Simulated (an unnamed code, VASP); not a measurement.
Two plane-wave programs on MgSi2N2

```
Mg Si N
1.0
     3.38932    0.00000    0.00000
    -1.69466    2.93524    0.00000
     0.00000    0.00000    6.97639
Mg Si N
1 2 2
Direct
  0.00000 0.00000 0.00000
  0.33333 0.66667 0.39586
  0.66667 0.33333 0.60414
  0.33333 0.66667 0.16308
  0.66667 0.33333 0.83692
```

Alike in both runs: functional PBE; k mesh 12 × 12 × 6; occupations gaussian, width 0.1 eV; no spin polarisation.

The unnamed code relaxed the structure, and its values are those at the end. VASP's run is a single point on that final structure, the one shown.

```csv
,VASP,unnamed code
version,VASP 6.6.1,unnamed code
potentials or method,"VASP PAW PBE potentials, release 64 (Mg_sv, Si, N)","scalar-relativistic, plane waves, PAW"
plane-wave cutoff (eV),840,420
valence electrons in the cell,28,28
```

VASP gave:

| Property | Result |
| --- | --- |
| gap on the k mesh at the Fermi level (eV) | none |
| pressure (GPa) | 0.0 |
| rms of the force components (eV/Å) | 0.037 |

Task: Estimate the unnamed code's values.

Result: gap on the k mesh at the Fermi level (eV): none; pressure (GPa): 0.0; rms of the force components (eV/Å): 0.002.

A gap of «none» marks a metal or a gap that the smearing closes.

How long it took:

- unnamed code: 70 s of wall time on 1 thread of an AMD EPYC (Zen 3), started by `dft run input.yaml --threads 1 --pin off --max-ram 2560MiB --backend cpu --events-out ev --progress --plain --runs-dir out`.

Each time is that of a single run on a host shared with other jobs, which can slow it. The unnamed code's time covers its whole relaxation, of 5 steps. The unnamed code was a development build. These times show the scale of the cost.
